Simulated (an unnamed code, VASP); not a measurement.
**Re: VASP beside the unnamed code**

```
CELL_PARAMETERS angstrom
0.00000 2.70824 2.70824
2.70824 0.00000 2.70824
2.70824 2.70824 0.00000
ATOMIC_POSITIONS crystal
Re 0.12500 0.12500 0.12500
Re 0.87500 0.87500 0.87500
```

Alike in both runs: task relaxation of cell and atoms; functional revPBE; k mesh 10 × 10 × 10; occupations fermi-dirac, width 0.1 eV; no spin polarisation.

|  | VASP | unnamed code |
| --- | --- | --- |
| version | VASP 6.6.1 | unnamed code |
| potentials or method | VASP PAW PBE potentials, release 64 (Re) | plane waves (420 eV) with PAW, scalar-relativistic |
| plane-wave cutoff (eV) | 600 | 420 |
| valence electrons in the cell | 14 | 30 |

The unnamed code gave:

| Quantity | Value |
| --- | --- |
| relaxed volume (Å³/atom) | 22.79 |
| relaxed length of the cell vector where the two differ most in proportion (Å) | 4.010 |

Question: What did VASP give for the same quantities?

Answer: Relaxed volume (Å³/atom): 22.57; relaxed length of the cell vector where the two differ most in proportion (Å): 3.997.

VASP's potentials were made for PBE, not for revPBE. VASP's potentials hold 14 valence electrons a cell and the unnamed code's 30, so a difference there can come from the potentials and not from the codes.

Spin-orbit coupling is off throughout.

How long it took:

- unnamed code: 12 s of wall time on 2 threads of an Intel Xeon Platinum 8259CL (Skylake/Cascade Lake).

Each time is that of a single run on a host shared with other jobs, which can slow it. The unnamed code's time covers its whole relaxation, of 5 steps. The unnamed code was a development build. These times show the scale of the cost.
